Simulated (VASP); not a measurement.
Wanted: the native input for a VASP 6.6.1 run.

* Task: single point
* Functional: LDA
* Potentials or basis: VASP PAW LDA potentials, release 64 (Sb)
* Cutoff: 500 eV
* k mesh: 17 × 17 × 17
* Occupations: fermi-dirac, width 0.05 eV
* Spin: no spin polarisation
* Dipole correction: no
* Further INCAR settings: ALGO = Normal; EDIFF = 1e-06; NBANDS = 8

The structure of Sb lies in POSCAR:

```
Sb
1.0
   -1.8959232765      1.8959232765      1.8959232765
    1.8959232765     -1.8959232765      1.8959232765
    1.8959232765      1.8959232765     -1.8959232765
Sb
1
Direct
    0.0000000000      0.0000000000      0.0000000000
```

This isn't the form of Sb at room conditions, which is rhombohedral.

The input as run:

INCAR

```
SYSTEM = Sb
PREC = Accurate
ENCUT = 500
EDIFF = 1E-6
ISMEAR = -1
SIGMA = 0.05
LREAL = .False.
LASPH = .True.
NELM = 120
ALGO = Normal
ISIF = 2
LWAVE = .False.
LCHARG = .False.
GGA = CA
NBANDS = 8
GGA_COMPAT = .False.
```

KPOINTS

```
regular mesh
0
Gamma
  17 17 17
  0 0 0
```

Potentials or basis: VASP PAW LDA potentials, release 64 (Sb).

Command:

```console
$ cat potpaw_LDA.64/Sb/POTCAR > POTCAR
$ mpirun -np 1 vasp_std > vasp.out
```

Results of the run:

```json
{
  "Pressure": "-4.0 GPa",
  "Band gap on the k mesh": "zero (an odd number of electrons rules out a gap without spin polarisation)"
}
```

Caveat: the cell stands under tension; spin-orbit coupling is left out, which moves the levels of the heavy elements; an odd number of electrons without spin polarisation forces a metal; a magnetic or distorted state may lie lower.

It took 12 s on 1 thread of Intel Xeon 8481C (shared host), peak memory 0.15 GiB.
